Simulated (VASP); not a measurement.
# AlB2Sb3 (I4/mmm) in VASP: notebook, part 2 of 2

VASP 6.6.1.

## 3. Relaxation of cell and atoms, PBE

This run uses another cell than the first one, of 23.04 Å³/atom.

The input, INCAR:

```
ALGO = Normal
EDIFF = 1E-7
EDIFFG = -0.08
ENCUT = 500
GGA = PE
GGA_COMPAT = False
IBRION = 2
ISIF = 3
ISMEAR = 0
LASPH = True
LCHARG = False
LREAL = False
LWAVE = False
NELM = 120
NELMIN = 4
NSW = 36
PREC = Accurate
SIGMA = 0.2
```

The input, KPOINTS:

```
k-points
0
Gamma
  4 4 4
```

The input, POSCAR:

```
AlB2Sb3
1.0
   -2.6781191100      2.6781191100      4.8175343800
    2.6781191100     -2.6781191100      4.8175343800
    2.6781191100      2.6781191100     -4.8175343800
Al B Sb
1 2 3
Direct
    0.5000000000      0.5000000000      0.0000000000
    0.7500000000      0.2500000000      0.5000000000
    0.2500000000      0.7500000000      0.5000000000
    0.5000000000      0.0000000000      0.5000000000
    0.0000000000      0.5000000000      0.5000000000
    0.0000000000      0.0000000000      0.0000000000
```

Potentials or basis: VASP PAW PBE potentials, release 64 (Al, B, Sb).

Launch:

```console
cat potpaw_PBE.64/Al/POTCAR potpaw_PBE.64/B/POTCAR potpaw_PBE.64/Sb/POTCAR > POTCAR
mpirun -np 1 vasp_std > vasp.out
```

OUTCAR:

```text
EDIFF = 1E-7
   EDIFFG = -0.08
   ENCUT = 500
   GGA = PE
   IBRION = 2
   ISIF = 3
   ISMEAR = 0
   LASPH = True
   LREAL = False
   NELM = 120
   NELMIN = 4
   NSW = 36
   PREC = Accurate

 ion  position               nearest neighbor table
   1  0.500  0.500  0.000-   4 2.68   5 2.68   4 2.68   5 2.68
   2  0.750  0.250  0.500-   4 2.41   5 2.41
   3  0.250  0.750  0.500-   4 2.41   5 2.41
   4  0.500  0.000  0.500-   2 2.41   3 2.41   1 2.68   6 2.68   1 2.68   6 2.68
   5  0.000  0.500  0.500-   2 2.41   3 2.41   1 2.68   6 2.68   6 2.68   1 2.68
   6  0.000  0.000  0.000-   4 2.68   5 2.68   5 2.68   4 2.68

  LATTYP: Found a body centered tetragonal cell.
 ALAT       =     5.3562382200
 C/A-ratio  =     1.7988499324

  Lattice vectors:

 A1 = (  -2.6781191100,   2.6781191100,   4.8175343800)
 A2 = (   2.6781191100,  -2.6781191100,   4.8175343800)
 A3 = (   2.6781191100,   2.6781191100,  -4.8175343800)

Analysis of symmetry for initial positions (statically):
=====================================================================
 Subroutine PRICEL returns:
 Original cell was already a primitive cell.

 Routine SETGRP: Setting up the symmetry group for a
 body centered tetragonal supercell.

 Subroutine GETGRP returns: Found 16 space group operations
 (whereof 16 operations were pure point group operations)
 out of a pool of 16 trial point group operations.

The static configuration has the point symmetry D_4h.

Analysis of symmetry for dynamics (positions and initial velocities):
[... 146 lines left out ...]

--------------------------------------- Ionic step        1  -------------------------------------------

 number of electron      24.0000000 magnetization

 Free energy of the ion-electron system (eV)
  ---------------------------------------------------
  ext. energy  EPLUGINS =         0.00000000
  ---------------------------------------------------
  free energy    TOTEN  =       -19.21109022 eV

  energy without entropy =      -19.11914921  energy(sigma->0) =      -19.16511971

 E-fermi :   5.9837     XC(G=0):  -9.3424

 val. band max:        5.9601721171   @ k =   0.5000   0.2500   0.0000
 cond. band min:       6.0146990927   @ k =   0.5000   0.0000   0.0000
 fundamental gap:      0.0545269755
 Fermi energy:         5.9837341799

 k-point     1 :       0.0000    0.0000    0.0000
  band No.  band energies     occupation
      1      -7.4962      2.00000
      2      -3.6709      2.00000
      3      -1.2628      2.00000
      4      -0.5100      2.00000
      5      -0.3136      2.00000
      6      -0.3136      2.00000
[... 555 lines left out ...]
--------------------------------------- Ionic step        9  -------------------------------------------

 number of electron      23.9999999 magnetization

 Free energy of the ion-electron system (eV)
  ---------------------------------------------------
  ext. energy  EPLUGINS =         0.00000000
  ---------------------------------------------------
  free energy    TOTEN  =       -21.11866399 eV

  energy without entropy =      -21.05454500  energy(sigma->0) =      -21.08660450

 E-fermi :   4.1204     XC(G=0):  -8.6426

 val. band max:        4.0773966833   @ k =  -0.2500  -0.2500   0.2500
 cond. band min:       4.1490835872   @ k =  -0.2500   0.2500   0.0000
 fundamental gap:      0.0716869039
 Fermi energy:         4.1204431296

 k-point     1 :       0.0000    0.0000    0.0000
  band No.  band energies     occupation
      1      -7.6063      2.00000
      2      -5.4611      2.00000
      3      -3.4342      2.00000
      4      -3.1245      2.00000
      5      -0.3865      2.00000
      6      -0.0543      2.00000
[... 269 lines left out ...]
  FREE ENERGIE OF THE ION-ELECTRON SYSTEM (eV)
  ---------------------------------------------------
  free  energy   TOTEN  =       -21.1186639949 eV

  energy  without entropy=      -21.0545450036  energy(sigma->0) =      -21.08660450

 reached required accuracy - stopping structural energy minimisation
```

OSZICAR:

```text
N       E                     dE             d eps       ncg     rms          rms(c)
DAV:   1     0.990410313782E+02    0.99041E+02   -0.84023E+03   416   0.115E+03
DAV:   2    -0.130888473905E+02   -0.11213E+03   -0.11078E+03   544   0.184E+02
DAV:   3    -0.194006806917E+02   -0.63118E+01   -0.62319E+01   544   0.471E+01
[... 100 lines left out ...]
DAV:   5    -0.211186677205E+02    0.52345E-04   -0.13987E-04   560   0.587E-02    0.297E-02
DAV:   6    -0.211186642123E+02    0.35082E-05   -0.18191E-05   456   0.206E-02    0.105E-02
DAV:   7    -0.211186642872E+02   -0.74874E-07   -0.16647E-06   568   0.672E-03    0.329E-03
DAV:   8    -0.211186640839E+02    0.20333E-06   -0.38512E-07   424   0.289E-03    0.778E-04
DAV:   9    -0.211186639949E+02    0.89034E-07   -0.49411E-08   232   0.117E-03
   9 F= -.21118664E+02 E0= -.21086604E+02  d E =-.704055E-02
```

CONTCAR:

```text
AlB2Sb3
   1.00000000000000
    -3.0511304703805076    3.0511304703805076    4.4305184275958744
     3.0511304703805076   -3.0511304703805076    4.4305184275958744
     3.0511304703805076    3.0511304703805076   -4.4305184275958744
  Al              B               Sb
     1     2     3
Direct
     0.5000000000000000    0.5000000000000000    1.0000000000000000
     0.7500000000000000    0.2500000000000000    0.5000000000000000
     0.2500000000000000    0.7500000000000000    0.5000000000000000
     0.5000000000000000    1.0000000000000000    0.5000000000000000
     1.0000000000000000    0.5000000000000000    0.5000000000000000
     1.0000000000000000    1.0000000000000000    1.0000000000000000

  0.00000000E+00  0.00000000E+00  0.00000000E+00
  0.00000000E+00  0.00000000E+00  0.00000000E+00
  0.00000000E+00  0.00000000E+00  0.00000000E+00
  0.00000000E+00  0.00000000E+00  0.00000000E+00
  0.00000000E+00  0.00000000E+00  0.00000000E+00
  0.00000000E+00  0.00000000E+00  0.00000000E+00
```

Wall time 7.6 min (1 thread of Intel Xeon 8481C, shared host); peak memory 0.35 GiB.

Results:

```yaml
Free_energy: -21.1187 eV
Relaxed_volume: 27.50 Å³/atom
Relaxed_cell: a = 6.185 Å, b = 6.185 Å, c = 6.185 Å, α = 120.88°, β = 120.88°, γ = 88.49°
Space_group_after_relaxing_to_0.1_Å: I4/mmm (No. 139)
Energy_gained_by_relaxing: 317.9 meV/atom
Ionic_steps: 9
Pressure_after_relaxing: -0.2 GPa
Band_gap_on_the_k_mesh: zero (bands 12 and 13 overlap by 1.05 eV)
```

Step by step:
| step | energy change (eV) | largest force (eV/Å) | pressure (GPa) | volume (Å³) |
| --- | --- | --- | --- | --- |
| 1 | 0.0000 | 0.0000 | 10.58 | 138.21 |
| 2 | -1.6663 | 0.0000 | -1.53 | 169.79 |
| 3 | -1.6875 | 0.0000 | -2.13 | 172.93 |
| 4 | -1.6757 | 0.0000 | -3.13 | 179.26 |
| 5 | -1.6913 | 0.0000 | -2.43 | 174.62 |
| 6 | -1.8991 | 0.0000 | -0.35 | 166.68 |
| 7 | -1.9006 | 0.0000 | -0.56 | 167.20 |
| 8 | -1.9005 | 0.0000 | -0.63 | 167.35 |
| 9 | -1.9076 | 0.0000 | -0.17 | 164.98 |

Final structure:
```cif
data_structure
_symmetry_space_group_name_H-M 'P 1'
_symmetry_Int_Tables_number 1
_cell_length_a 6.1845
_cell_length_b 6.1845
_cell_length_c 6.1845
_cell_angle_alpha 120.878
_cell_angle_beta 120.878
_cell_angle_gamma 88.486
_cell_volume 164.98
loop_
_atom_site_label
_atom_site_type_symbol
_atom_site_fract_x
_atom_site_fract_y
_atom_site_fract_z
_atom_site_occupancy
Al1 Al 0.50000 0.50000 0.00000 1
B1 B 0.75000 0.25000 0.50000 1
B2 B 0.25000 0.75000 0.50000 1
Sb1 Sb 0.50000 0.00000 0.50000 1
Sb2 Sb 0.00000 0.50000 0.50000 1
Sb3 Sb 0.00000 0.00000 0.00000 1
```

Levels at points of the mesh, in eV from the Fermi level:
```tsv
k point	band 10	band 11	band 12	band 13	band 14	band 15
(0.00, 0.00, 0.00)	-2.57	-1.76	-0.63	-0.63	-0.49	2.40
(0.50, 0.00, 0.00)	-0.87	-0.69	0.28	0.34	0.82	0.84
(0.50, 0.50, 0.00)	-0.52	-0.30	-0.20	0.41	0.90	1.13
(0.50, 0.50, 0.50)	-1.82	-1.73	-0.36	0.65	0.65	1.72
```

Caveat: the volume moved by over 15 % at a fixed basis, so the end points are rough; spin-orbit coupling is left out, which moves the levels of the heavy elements.

The gap in the log of VASP goes by the Fermi energy; the results here count the filled bands.